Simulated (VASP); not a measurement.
# MgTe (P6_3mc) in VASP: a series of runs, part 2 of 2

VASP 6.6.1.

## Step 3: Band structure, PBEsol, non-collinear spin, zero start, spin-orbit coupling

INCAR reads:

```
SYSTEM = MgTe
GGA      = PS             ! functional
LSORBIT  = .TRUE.         ! spin-orbit coupling
MAGMOM   = 0 0 0 0 0 0 0 0 0 0 0 0 ! initial moments
LORBIT   = 11             ! projections on sites
ISMEAR   = 0              ! smearing method
SIGMA    = 0.03           ! smearing width, eV
LWAVE    = .FALSE.        ! write WAVECAR
LCHARG   = .FALSE.        ! write CHGCAR
NBANDS   = 64             ! bands
PREC     = Accurate       ! precision mode
LASPH    = .TRUE.         ! aspherical terms in the spheres
LREAL    = .FALSE.        ! projectors in reciprocal space
ALGO     = Normal         ! electronic algorithm
EDIFF    = 1E-7           ! SCF threshold, eV
NELM     = 200            ! most SCF steps
GGA_COMPAT= .FALSE.      
ENCUT    = 500            ! plane-wave cutoff, eV
EFERMI   = MIDGAP
```

KPOINTS reads:

```
Automatic mesh
0
Gamma
  9 9 5
  0 0 0
```

KPOINTS_OPT reads:

```
path GMKGALHA,LM,KH
32
line-mode
reciprocal
 0.0000000000  0.0000000000  0.0000000000  G
 0.5000000000  0.0000000000  0.0000000000  M

 0.5000000000  0.0000000000  0.0000000000  M
 0.3333333333  0.3333333333  0.0000000000  K

 0.3333333333  0.3333333333  0.0000000000  K
 0.0000000000  0.0000000000  0.0000000000  G

 0.0000000000  0.0000000000  0.0000000000  G
 0.0000000000  0.0000000000  0.5000000000  A

 0.0000000000  0.0000000000  0.5000000000  A
 0.5000000000  0.0000000000  0.5000000000  L

 0.5000000000  0.0000000000  0.5000000000  L
 0.3333333333  0.3333333333  0.5000000000  H

 0.3333333333  0.3333333333  0.5000000000  H
 0.0000000000  0.0000000000  0.5000000000  A

 0.5000000000  0.0000000000  0.5000000000  L
 0.5000000000  0.0000000000  0.0000000000  M

 0.3333333333  0.3333333333  0.0000000000  K
 0.3333333333  0.3333333333  0.5000000000  H
```

POSCAR reads:

```
MgTe
1.0
    4.5200000000      0.0000000000      0.0000000000
   -2.2600000000      3.9144348251      0.0000000000
    0.0000000000      0.0000000000      7.3300000000
Te Mg
2 2
Direct
    0.6666666667      0.3333333333      0.8850000000
    0.3333333333      0.6666666667      0.3850000000
    0.6666666667      0.3333333333      0.5000000000
    0.3333333333      0.6666666667      0.0000000000
```

Potentials or basis: VASP PAW PBE potentials, release 64 (Te, Mg).

On the command line:

```console
> cat potpaw_PBE.64/Te/POTCAR potpaw_PBE.64/Mg/POTCAR > POTCAR
> mpirun -np 1 vasp_ncl > vasp.out
```

OUTCAR:

```text
SYSTEM = MgTe
   GGA = PS
   LSORBIT = .TRUE.
   LORBIT = 11
   ISMEAR = 0
   PREC = Accurate
   LASPH = .TRUE.
   LREAL = .FALSE.
   EDIFF = 1E-7
   NELM = 200
   ENCUT = 500
   EFERMI = MIDGAP

 ion  position               nearest neighbor table
   1  0.667  0.333  0.885-   4 2.74   4 2.74   4 2.74   3 2.82
   2  0.333  0.667  0.385-   3 2.74   3 2.74   3 2.74   4 2.82
   3  0.667  0.333  0.500-   2 2.74   2 2.74   2 2.74   1 2.82
   4  0.333  0.667  0.000-   1 2.74   1 2.74   1 2.74   2 2.82

  LATTYP: Found a hexagonal cell.
 ALAT       =     4.5200000000
 C/A-ratio  =     1.6216814159

  Lattice vectors:

 A1 = (   4.5200000000,   0.0000000000,   0.0000000000)
 A2 = (  -2.2600000000,   3.9144348251,   0.0000000000)
 A3 = (   0.0000000000,   0.0000000000,   7.3300000000)

Analysis of symmetry for initial positions (statically):
=====================================================================
 Subroutine PRICEL returns:
 Original cell was already a primitive cell.

 Routine SETGRP: Setting up the symmetry group for a
 hexagonal supercell.

 Subroutine GETGRP returns: Found 12 space group operations
 (whereof  6 operations were pure point group operations)
 out of a pool of 24 trial point group operations.

The static configuration has the point symmetry C_3v.
 The point group associated with its full space group is C_6v.

Analysis of symmetry for dynamics (positions and initial velocities):
=====================================================================
 Subroutine PRICEL returns:
 Original cell was already a primitive cell.

 Routine SETGRP: Setting up the symmetry group for a
 hexagonal supercell.

 Subroutine GETGRP returns: Found 12 space group operations
 (whereof  6 operations were pure point group operations)
 out of a pool of 24 trial point group operations.

The dynamic configuration has the point symmetry C_3v.
 The point group associated with its full space group is C_6v.

Analysis of structural, dynamic, and magnetic symmetry:
=====================================================================
 Subroutine PRICEL returns:
 Original cell was already a primitive cell.

 Routine SETGRP: Setting up the symmetry group for a
 hexagonal supercell.

 Subroutine GETGRP returns: Found 12 space group operations
 (whereof  6 operations were pure point group operations)
 out of a pool of 24 trial point group operations.

The overall configuration has the point symmetry C_3v.
 The point group associated with its full space group is C_6v.

 Subroutine INISYM returns: Found 12 space group operations
 (whereof  6 operations are pure point group operations),
 and found     1 'primitive' translations

----------------------------------------------------------------------------------------

                                     Primitive cell

[... 148 lines left out ...]
  ext. energy  EPLUGINS =         0.00000000
  ---------------------------------------------------
  free energy    TOTEN  =       -13.94258477 eV

  energy without entropy =      -13.94258477  energy(sigma->0) =      -13.94258477

 E-fermi :   3.5261     XC(G=0):  -8.1433

 val. band max:        2.4206627877   @ k =   0.0000   0.0000   0.0000
 cond. band min:       4.6315572165   @ k =   0.0000   0.0000   0.0000
 fundamental gap:      2.2108944288
 Fermi energy:         3.5261100021

 k-point     1 :       0.0000    0.0000    0.0000
  band No.  band energies     occupation
      1      -8.2855      1.00000
      2      -8.2855      1.00000
      3      -7.6262      1.00000
      4      -7.6262      1.00000
      5      -1.2837      1.00000
      6      -1.2837      1.00000
[... 733 lines left out ...]
     27       8.0878      0.00000
     28       8.1053      0.00000

 [... further k-points ...]

 [bands above 28 left out]

------------------------ aborting loop because EDIFF is reached ----------------------------------------

  FORCE on cell =-STRESS in cart. coord.  units (eV):
  Direction    XX          YY          ZZ          XY          YZ          ZX
  --------------------------------------------------------------------------------------
  -------------------------------------------------------------------------------------
  Total        1.3731057      1.3731057      0.2639722      0.0000000      0.0000000      0.0000000
  in kB       16.9630164     16.9630164      3.2610489      0.0000000      0.0000000      0.0000000
  external PRESSURE =      12.3956939 kB  Pullay stress =       0.0000000 kB

 VOLUME and BASIS-vectors are now :
 -----------------------------------------------------------------------------
  energy-cutoff  :      500.00
  volume of cell :      129.69
      direct lattice vectors                 reciprocal lattice vectors
     4.520000000  0.000000000  0.000000000     0.221238938  0.127732360  0.000000000
    -2.260000000  3.914434825  0.000000000     0.000000000  0.255464721  0.000000000
     0.000000000  0.000000000  7.330000000     0.000000000  0.000000000  0.136425648

 POSITION                                       TOTAL-FORCE (eV/Angst)
 -----------------------------------------------------------------------------------
      2.26000      1.30481      6.48705         0.000000     -0.000000     -0.226876
     -0.00000      2.60962      2.82205        -0.000000      0.000000     -0.226876
      2.26000      1.30481      3.66500        -0.000000     -0.000000      0.226876
     -0.00000      2.60962      0.00000        -0.000000     -0.000000      0.226876
 -----------------------------------------------------------------------------------
    total drift:                                0.000000     -0.000000      0.000193

  FREE ENERGIE OF THE ION-ELECTRON SYSTEM (eV)
  ---------------------------------------------------
  free  energy   TOTEN  =       -13.9425847724 eV

  energy  without entropy=      -13.9425847724  energy(sigma->0) =      -13.94258477

 Spin-Orbit-Coupling matrix elements

 Ion:    1  E_soc:     -0.1796546
 l=   1
     0.0000000    -0.0299562    -0.0297783
    -0.0299562     0.0000000    -0.0299562
    -0.0297783    -0.0299562     0.0000000
 l=   2
     0.0000000    -0.0000066     0.0000000    -0.0000066    -0.0000436
    -0.0000066     0.0000000    -0.0000322    -0.0000022    -0.0000066
     0.0000000    -0.0000322     0.0000000    -0.0000322     0.0000000
    -0.0000066    -0.0000022    -0.0000322     0.0000000    -0.0000066
    -0.0000436    -0.0000066     0.0000000    -0.0000066     0.0000000
 l=   3
     0.0000000     0.0000000     0.0000000     0.0000000     0.0000000     0.0000000     0.0000000
     0.0000000     0.0000000     0.0000000     0.0000000     0.0000000     0.0000000     0.0000000
     0.0000000     0.0000000     0.0000000     0.0000000     0.0000000     0.0000000     0.0000000
     0.0000000     0.0000000     0.0000000     0.0000000     0.0000000     0.0000000     0.0000000
[... 49 lines left out ...]
 l=   2
     0.0000000    -0.0000000     0.0000000    -0.0000000    -0.0000001
    -0.0000000     0.0000000    -0.0000001     0.0000000    -0.0000000
     0.0000000    -0.0000001     0.0000000    -0.0000001     0.0000000
    -0.0000000     0.0000000    -0.0000001     0.0000000    -0.0000000
    -0.0000001    -0.0000000     0.0000000    -0.0000000     0.0000000
 l=   3
     0.0000000     0.0000000     0.0000000     0.0000000     0.0000000     0.0000000     0.0000000
     0.0000000     0.0000000     0.0000000     0.0000000     0.0000000     0.0000000     0.0000000
     0.0000000     0.0000000     0.0000000     0.0000000     0.0000000     0.0000000     0.0000000
     0.0000000     0.0000000     0.0000000     0.0000000     0.0000000     0.0000000     0.0000000
     0.0000000     0.0000000     0.0000000     0.0000000     0.0000000     0.0000000     0.0000000
     0.0000000     0.0000000     0.0000000     0.0000000     0.0000000     0.0000000     0.0000000
     0.0000000     0.0000000     0.0000000     0.0000000     0.0000000     0.0000000     0.0000000

 total charge

# of ion       s       p       d       tot
------------------------------------------
    1        1.338   2.166   0.011   3.514
    2        1.338   2.166   0.011   3.514
    3        0.176   0.135   0.026   0.337
    4        0.176   0.135   0.026   0.337
--------------------------------------------------
tot          3.029   4.601   0.072   7.702

 magnetization (x)

# of ion       s       p       d       tot
------------------------------------------
    1       -0.000   0.000  -0.000  -0.000
    2        0.000   0.000   0.000   0.000
    3        0.000  -0.000   0.000   0.000
    4        0.000  -0.000   0.000  -0.000
--------------------------------------------------
tot          0.000  -0.000  -0.000   0.000

 magnetization (y)

# of ion       s       p       d       tot
------------------------------------------
    1        0.000   0.000   0.000   0.000
    2        0.000  -0.000   0.000  -0.000
    3        0.000   0.000  -0.000   0.000
    4        0.000   0.000  -0.000   0.000
--------------------------------------------------
tot          0.000   0.000  -0.000   0.000

 magnetization (z)

# of ion       s       p       d       tot
------------------------------------------
    1        0.000   0.000   0.000   0.000
    2        0.000   0.000   0.000   0.000
    3        0.000  -0.000  -0.000  -0.000
    4        0.000   0.000   0.000   0.000
--------------------------------------------------
tot          0.000   0.000   0.000   0.000
```

Run time: 37 min. Hardware: 1 thread of Intel Xeon 6975P-C (Granite Rapids), shared host; peak memory 1.2 GiB.

What came out:

```yaml
Free_energy: -13.9426 eV
Pressure: 1.2 GPa
Largest_force: 0.227 eV/Å
Net_moment: 0.00 μB per cell
Valence_electrons_inside_the_program's_atomic_spheres: Te 3.51; Mg 0.34
```

Forces in eV/Å, atoms in the order of the input:
```
Te   0.000  0.000 -0.227
Te   0.000  0.000 -0.227
Mg   0.000  0.000  0.227
Mg   0.000  0.000  0.227
```

Moments on the atoms (μB; x, y, z):
```
Te  0.00 0.00 0.00
Te  0.00 0.00 0.00
Mg  0.00 0.00 0.00
Mg  0.00 0.00 0.00
```

Caveat: the PAW data sets were made with another functional, which shifts forces and pressure a little.
